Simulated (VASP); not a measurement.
# Cr3Pd (Pm-3m) in VASP: further runs

The runs below take Cr3Pd through single point, with PBEsol.

All numbers are computed with VASP 6.6.1; they aren't measurements. Logs are shortened: lines on timing, memory, paths and dates and some standing lists are left out, and cuts for length are marked.

### Step 1. The cell of the first run

It takes space group Pm-3m (No. 221, cubic). The conventional cell has a = 3.718 Å, b = 3.718 Å, c = 3.718 Å, α = 90.00°, β = 90.00°, γ = 90.00°. Cr (site symmetry 4/mmm) has 8 Cr at 2.63 Å and 4 Pd at 2.63 Å within 3.5 Å. Within 3.5 Å of Pd (site symmetry m-3m) lie 12 Cr at 2.63 Å.

### Step 2. Single point, PBEsol

Input file INCAR:

```
PREC = Accurate
ENCUT = 520
EDIFF = 1E-6
ISMEAR = 0
SIGMA = 0.1
LREAL = F
LASPH = T
NELM = 80
ALGO = Fast
ISIF = 2
LWAVE = F
LCHARG = F
GGA = PS
NBANDS = 31
```

Input file KPOINTS:

```
regular mesh
0
Gamma
  12 12 12
```

Input file POSCAR:

```
Cr3Pd
1.0
    3.7175915796      0.0000000000      0.0000000000
    0.0000000000      3.7175915796      0.0000000000
    0.0000000000      0.0000000000      3.7175915796
Cr Pd
3 1
Direct
    0.0000000000      0.5000000000      0.5000000000
    0.5000000000      0.0000000000      0.5000000000
    0.5000000000      0.5000000000      0.0000000000
    0.0000000000      0.0000000000      0.0000000000
```

Potentials or basis: VASP PAW PBE potentials, release 64 (Cr_pv, Pd).

The run is started by

```
$ cat potpaw_PBE.64/Cr_pv/POTCAR potpaw_PBE.64/Pd/POTCAR > POTCAR
$ mpirun -np 1 vasp_std > vasp.out
```

OUTCAR:

```text
PREC = Accurate
   ENCUT = 520
   EDIFF = 1E-6
   ISMEAR = 0
   LREAL = F
   LASPH = T
   NELM = 80
   ISIF = 2
   GGA = PS

 ion  position               nearest neighbor table
   1  0.000  0.500  0.500-   2 2.63   3 2.63   4 2.63   3 2.63   4 2.63   2 2.63   4 2.63   4 2.63
                             2 2.63   3 2.63   3 2.63   2 2.63
   2  0.500  0.000  0.500-   1 2.63   3 2.63   4 2.63   3 2.63   4 2.63   1 2.63   3 2.63   3 2.63
                             1 2.63   4 2.63   4 2.63   1 2.63
   3  0.500  0.500  0.000-   1 2.63   2 2.63   4 2.63   1 2.63   2 2.63   2 2.63   4 2.63   2 2.63
                             1 2.63   4 2.63   1 2.63   4 2.63
   4  0.000  0.000  0.000-   1 2.63   2 2.63   3 2.63   1 2.63   2 2.63   1 2.63   3 2.63   1 2.63
                             2 2.63   3 2.63   2 2.63   3 2.63

  LATTYP: Found a simple cubic cell.
 ALAT       =     3.7175915796

  Lattice vectors:

 A1 = (   3.7175915796,   0.0000000000,   0.0000000000)
 A2 = (   0.0000000000,   3.7175915796,   0.0000000000)
 A3 = (   0.0000000000,   0.0000000000,   3.7175915796)

Analysis of symmetry for initial positions (statically):
=====================================================================
 Subroutine PRICEL returns:
 Original cell was already a primitive cell.

 Routine SETGRP: Setting up the symmetry group for a
 simple cubic supercell.

 Subroutine GETGRP returns: Found 48 space group operations
 (whereof 48 operations were pure point group operations)
 out of a pool of 48 trial point group operations.

The static configuration has the point symmetry O_h .

Analysis of symmetry for dynamics (positions and initial velocities):
=====================================================================
 Subroutine PRICEL returns:
 Original cell was already a primitive cell.

 Routine SETGRP: Setting up the symmetry group for a
 simple cubic supercell.

 Subroutine GETGRP returns: Found 48 space group operations
 (whereof 48 operations were pure point group operations)
 out of a pool of 48 trial point group operations.

The dynamic configuration has the point symmetry O_h .

 Subroutine INISYM returns: Found 48 space group operations
 (whereof 48 operations are pure point group operations),
 and found     1 'primitive' translations

----------------------------------------------------------------------------------------

                                     Primitive cell

  volume of cell :      51.3789

  direct lattice vectors                    reciprocal lattice vectors
     3.717591580  0.000000000  0.000000000     0.268991356  0.000000000  0.000000000
     0.000000000  3.717591580  0.000000000     0.000000000  0.268991356  0.000000000
     0.000000000  0.000000000  3.717591580     0.000000000  0.000000000  0.268991356

  length of vectors
     3.717591580  3.717591580  3.717591580     0.268991356  0.268991356  0.268991356

  position of ions in fractional coordinates (direct lattice)
     0.000000000  0.500000000  0.500000000
     0.500000000  0.000000000  0.500000000
     0.500000000  0.500000000  0.000000000
     0.000000000  0.000000000  0.000000000

  ion indices of the primitive-cell ions
   primitive index   ion index
                 1           1
                 2           2
                 3           3
                 4           4

----------------------------------------------------------------------------------------

 KPOINTS: regular mesh

Automatic generation of k-mesh.
 Grid dimensions read from file:
 generate k-points for:   12   12   12

 Generating k-lattice:

  Cartesian coordinates                     Fractional coordinates (reciprocal lattice)
     0.022415946  0.000000000  0.000000000     0.083333333  0.000000000  0.000000000
     0.000000000  0.022415946  0.000000000     0.000000000  0.083333333  0.000000000
     0.000000000  0.000000000  0.022415946     0.000000000  0.000000000  0.083333333

  Length of vectors
     0.022415946  0.022415946  0.022415946

  Shift w.r.t. Gamma in fractional coordinates (k-lattice)
     0.000000000  0.000000000  0.000000000

 Subroutine IBZKPT returns following result:
 ===========================================

 Found     84 irreducible k-points:

 Following reciprocal coordinates:
            Coordinates               Weight
  0.000000  0.000000  0.000000      1.000000
  0.083333  0.000000  0.000000      6.000000
  0.166667  0.000000  0.000000      6.000000
  0.250000  0.000000  0.000000      6.000000
  0.333333  0.000000  0.000000      6.000000
  0.416667  0.000000  0.000000      6.000000
[... 16 lines left out ...]
  0.333333  0.333333  0.000000     12.000000
  0.416667  0.333333  0.000000     24.000000
 [... further k-points ...]
   k-points           NKPTS =     84   k-points in BZ     NKDIM =     84   number of bands    NBANDS=     31
   number of dos      NEDOS =    301   number of ions     NIONS =      4
   total plane-waves  NPLWV =  21952
   dimension x,y,z NGX =    28 NGY =   28 NGZ =   28
   dimension x,y,z NGXF=    56 NGYF=   56 NGZF=   56
   ions per type =               3   1
   NGX,Y,Z   is equivalent  to a cutoff of  12.52, 12.52, 12.52 a.u.
   NGXF,Y,Z  is equivalent  to a cutoff of  25.04, 25.04, 25.04 a.u.
 SYSTEM =  unknown system
   PREC   = accura    normal or accurate (medium, high low for compatibility)
   ISTART =      0    job   : 0-new  1-cont  2-samecut
   ICHARG =      2    charge: 1-file 2-atom 10-const
   ISPIN  =      1    spin polarized calculation?
   LNONCOLLINEAR =      F non collinear calculations
   LSORBIT =      F    spin-orbit coupling
   LASPH  =      T    aspherical Exc in radial PAW
   ENCUT  =  520.0 eV  38.22 Ry    6.18 a.u.   6.91  6.91  6.91*2*pi/ulx,y,z
   NELM   =     80;   NELMIN=  2; NELMDL= -5     # of ELM steps
   EDIFF  = 0.1E-05   stopping-criterion for ELM
   LREAL  =      F    real-space projection
   EDIFFG = 0.1E-04   stopping-criterion for IOM
   NSW    =      0    number of steps for IOM
   IBRION =     -1    ionic relax: 0-MD 1-quasi-New 2-CG
   NFREE  =      0    steps in history (QN), initial steepest desc. (CG)
   ISIF   =      2    stress and relaxation
   ISYM   =      2    0-nonsym 1-usesym 2-fastsym
   POTIM  = 0.5000    time-step for ionic-motion
   TEBEG  =    0.0;   TEEND  =   0.0 temperature during run
   PSTRESS=    0.0 pullay stress
   NELECT =      46.0000    total number of electrons
   NUPDOWN=      -1.0000    fix difference up-down
   EMIN   =  10.00;   EMAX   =-10.00  energy-range for DOS
   EFERMI =   0.00;   METHOD = LEGACY
   ISMEAR =     0;   SIGMA  =   0.10  broadening in eV -4-tet -1-fermi 0-gaus
   EFERMI_NEDOS =   21; number of points for ismear=-14 and -15
   IALGO  =     68    algorithm
   IMIX   =      4    mixing-type and parameters
     AMIX     =   0.40;   BMIX     =  1.00
     AMIX_MAG =   1.60;   BMIX_MAG =  1.00
  volume/ion in A,a.u.               =      12.84        86.68
  Fermi-wavevector in a.u.,A,eV,Ry     =   1.577850  2.981705 33.873217  2.489611
  Thomas-Fermi vector in A             =   2.678470
   LORBIT       =      0    0 simple, 1 ext, 2 COOP (PROOUT), +10 PAW based schemes
   GGA     = PS    functional components
   LHFCALC =     F    Hartree Fock is set to
   AEXX    =    0.0000 exact exchange contribution
   IVDW    =     0    specifies the selected vdW correction
   LEPSILON=     F    determine dielectric tensor
   LRPA    =     F    only Hartree local field effects (RPA)
 non-spin polarized calculation
 RMM-DIIS sequential band-by-band and
 Gauss-broadening in eV      SIGMA  =   0.10
  energy-cutoff  :      520.00
  volume of cell :       51.38
 maximum number of plane-waves:      1409
 NGX is ok and might be reduce to    28

 number of electron      46.0000039 magnetization

 Free energy of the ion-electron system (eV)
  ---------------------------------------------------
  ext. energy  EPLUGINS =         0.00000000
  ---------------------------------------------------
  free energy    TOTEN  =       -35.58027124 eV

  energy without entropy =      -35.55311499  energy(sigma->0) =      -35.56669312

 E-fermi :  10.0654     XC(G=0): -13.4799

 val. band max:       10.0646344612   @ k =   0.5000   0.5000   0.0833
 cond. band min:      10.0664722411   @ k =   0.5000   0.3333   0.2500
 fundamental gap:      0.0018377800
 Fermi energy:        10.0654146436

 k-point     1 :       0.0000    0.0000    0.0000
  band No.  band energies     occupation
      1     -32.8738      2.00000
      2     -32.8738      2.00000
      3     -32.8738      2.00000
      4     -32.6357      2.00000
      5     -32.6357      2.00000
      6     -32.6357      2.00000
[... 23 lines left out ...]
     30      13.2305      0.00000
     31      13.2305      0.00000

 k-point     2 :       0.0833    0.0000    0.0000
  band No.  band energies     occupation
      1     -32.8696      2.00000
      2     -32.8696      2.00000
      3     -32.8675      2.00000
      4     -32.6371      2.00000
      5     -32.6371      2.00000
      6     -32.6363      2.00000
[... 23 lines left out ...]
     30      12.5638      0.00000
     31      12.8979      0.00000

 k-point     3 :       0.1667    0.0000    0.0000
  band No.  band energies     occupation
      1     -32.8575      2.00000
      2     -32.8575      2.00000
      3     -32.8489      2.00000
      4     -32.6413      2.00000
      5     -32.6413      2.00000
      6     -32.6379      2.00000
[... 23 lines left out ...]
     30      12.1181      0.00000
     31      12.5642      0.00000

 k-point     4 :       0.2500    0.0000    0.0000
  band No.  band energies     occupation
      1     -32.8392      2.00000
      2     -32.8392      2.00000
      3     -32.8195      2.00000
      4     -32.6485      2.00000
      5     -32.6485      2.00000
      6     -32.6401      2.00000
[... 635 lines left out ...]
     30      11.9206      0.00000
     31      11.9801      0.00000

 k-point    23 :       0.3333    0.3333    0.0000
  band No.  band energies     occupation
      1     -32.8538      2.00000
      2     -32.7620      2.00000
      3     -32.7549      2.00000
      4     -32.7070      2.00000
      5     -32.6654      2.00000
      6     -32.6261      2.00000
[... 23 lines left out ...]
     30      11.7137      0.00000
     31      13.3439      0.00000

 k-point    24 :       0.4167    0.3333    0.0000
  band No.  band energies     occupation
      1     -32.8517      2.00000
      2     -32.7809      2.00000
      3     -32.7315      2.00000
      4     -32.6916      2.00000
      5     -32.6708      2.00000
      6     -32.6486      2.00000
[... 23 lines left out ...]
     30      11.9719      0.00000
     31      12.8691      0.00000

 [... further k-points ...]
[... 5 lines left out ...]
  --------------------------------------------------------------------------------------
  -------------------------------------------------------------------------------------
  Total       -4.3220742     -4.3220742     -4.3220742     -0.0000000      0.0000000     -0.0000000
  in kB     -134.7776186   -134.7776186   -134.7776186     -0.0000000      0.0000000     -0.0000000
  external PRESSURE =    -134.7776186 kB  Pullay stress =       0.0000000 kB

 VOLUME and BASIS-vectors are now :
 -----------------------------------------------------------------------------
  energy-cutoff  :      520.00
  volume of cell :       51.38
      direct lattice vectors                 reciprocal lattice vectors
     3.717591580  0.000000000  0.000000000     0.268991356  0.000000000  0.000000000
     0.000000000  3.717591580  0.000000000     0.000000000  0.268991356  0.000000000
     0.000000000  0.000000000  3.717591580     0.000000000  0.000000000  0.268991356

 POSITION                                       TOTAL-FORCE (eV/Angst)
 -----------------------------------------------------------------------------------
      0.00000      1.85880      1.85880         0.000000      0.000000      0.000000
      1.85880      0.00000      1.85880         0.000000      0.000000      0.000000
      1.85880      1.85880      0.00000         0.000000      0.000000      0.000000
      0.00000      0.00000      0.00000         0.000000      0.000000      0.000000
 -----------------------------------------------------------------------------------
    total drift:                                0.000000      0.000000      0.000000

  FREE ENERGIE OF THE ION-ELECTRON SYSTEM (eV)
  ---------------------------------------------------
  free  energy   TOTEN  =       -35.5802712424 eV

  energy  without entropy=      -35.5531149937  energy(sigma->0) =      -35.56669312
```

Run time: 3.9 min. Hardware: 1 thread of Intel Xeon 8481C, shared host; peak memory 0.24 GiB.

What came out:

- Free energy: -35.5803 eV
- Pressure: -13.5 GPa
- Band gap on the k mesh: zero (bands 23 and 24 overlap by 2.20 eV)

Caveat: the cell stands under tension; the PAW data sets were made with another functional, which shifts forces and pressure a little; the run has no spin polarisation.

### Step 3. Single point, PBEsol

This run uses another cell than the first one, of 13.57 Å³/atom.

Input file INCAR:

```
  PREC = Accurate
  ENCUT = 520
  EDIFF = 1E-7
  ISMEAR = 0
  SIGMA = 0.1
  LREAL = False
  LASPH = True
  NELM = 100
  ALGO = Fast
  ISIF = 2
  LWAVE = False
  LCHARG = False
  GGA = PS
  NBANDS = 31
```

Input file KPOINTS:

```
Automatic mesh
0
Gamma
  12 12 12
```

Input file POSCAR:

```
Cr3Pd
1.0
    3.7864514698      0.0000000000      0.0000000000
    0.0000000000      3.7864514698      0.0000000000
    0.0000000000      0.0000000000      3.7864514698
Cr Pd
3 1
Direct
    0.0000000000      0.5000000000      0.5000000000
    0.5000000000      0.0000000000      0.5000000000
    0.5000000000      0.5000000000      0.0000000000
    0.0000000000      0.0000000000      0.0000000000
```

Potentials or basis: VASP PAW PBE potentials, release 64 (Cr_pv, Pd).

The run is started by

```
$ cat potpaw_PBE.64/Cr_pv/POTCAR potpaw_PBE.64/Pd/POTCAR > POTCAR
$ mpirun -np 1 vasp_std > vasp.out
```

It took 4.1 min on 1 thread of Intel Xeon 8481C, shared host; peak memory 0.25 GiB.

It converged, with:

```yaml
Free_energy: -35.2463 eV
Pressure: -22.9 GPa
Band_gap_on_the_k_mesh: zero (bands 23 and 24 overlap by 2.02 eV)
```

Levels at points of the mesh, in eV from the Fermi level:
```csv
k point,band 19,band 20,band 21,band 22,band 23,band 24,band 25,band 26,band 27,band 28
"(0.00, 0.00, 0.00)",-1.12,0.09,0.09,1.51,1.51,1.51,1.62,1.62,1.95,2.31
"(0.50, 0.00, 0.00)",-1.44,-1.44,-0.03,-0.02,-0.02,0.50,0.54,0.65,0.65,0.77
"(0.50, 0.50, 0.00)",-1.45,-1.39,-1.15,-1.15,0.25,0.25,0.31,0.35,0.35,0.90
"(0.50, 0.50, 0.50)",-0.55,-0.55,-0.55,0.46,0.46,0.46,0.52,1.41,1.41,1.41
```

Caveat: the cell stands under tension; the PAW data sets were made with another functional, which shifts forces and pressure a little; the run has no spin polarisation. Spin polarisation is off, so any magnetic state and its effect on volume and gap are missing.

[end of part 1 of 2]
